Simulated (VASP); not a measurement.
InBi:

```xyz
2
Lattice="0.0000 3.3835 3.3835 3.3835 0.0000 3.3835 3.3835 3.3835 0.0000" Properties=species:S:1:pos:R:3 pbc="T T T"
In    0.0000    0.0000    0.0000
Bi    1.6918    1.6918    1.6918
```

- Program: VASP 6.6.1
- Task: relaxation of cell and atoms
- Functional: LDA
- Potentials or basis: VASP PAW LDA potentials, release 64 (In_d, Bi_d)
- Cutoff: 500 eV
- k mesh: 6 × 6 × 6
- Occupations: fermi-dirac, width 0.05 eV
- Spin: no spin polarisation

At the start: pressure -1.8 GPa; volume 38.74 Å³/atom.

Where does the relaxation end?

Over 3 steps the energy falls by 11.4 meV/atom and the volume is 36.78 Å³/atom (-5.1 %); space group F-43m (No. 216, to 0.1 Å) before and after.

Step by step:
| step | energy change (eV) | largest force (eV/Å) | pressure (GPa) | volume (Å³) |
| --- | --- | --- | --- | --- |
| 1 | 0.0000 | 0.0000 | -1.78 | 77.47 |
| 2 | -0.0217 | 0.0000 | 0.44 | 72.75 |
| 3 | -0.0228 | 0.0000 | -0.01 | 73.56 |

Final structure:
```
In Bi
1.0
     0.00000    3.32555    3.32555
     3.32555    0.00000    3.32555
     3.32555    3.32555    0.00000
In Bi
1 1
Cartesian
  0.0000 0.0000 0.0000
  1.6628 1.6628 1.6628
```

Time and hardware: the LDA cell relaxation behind this (2 atoms in its input) took 58 s of wall time on one MPI rank of Intel Xeon 8481C. Launch command: `mpirun -np 1 vasp_std > vasp.out`. The host was shared with other jobs, which can slow a run.
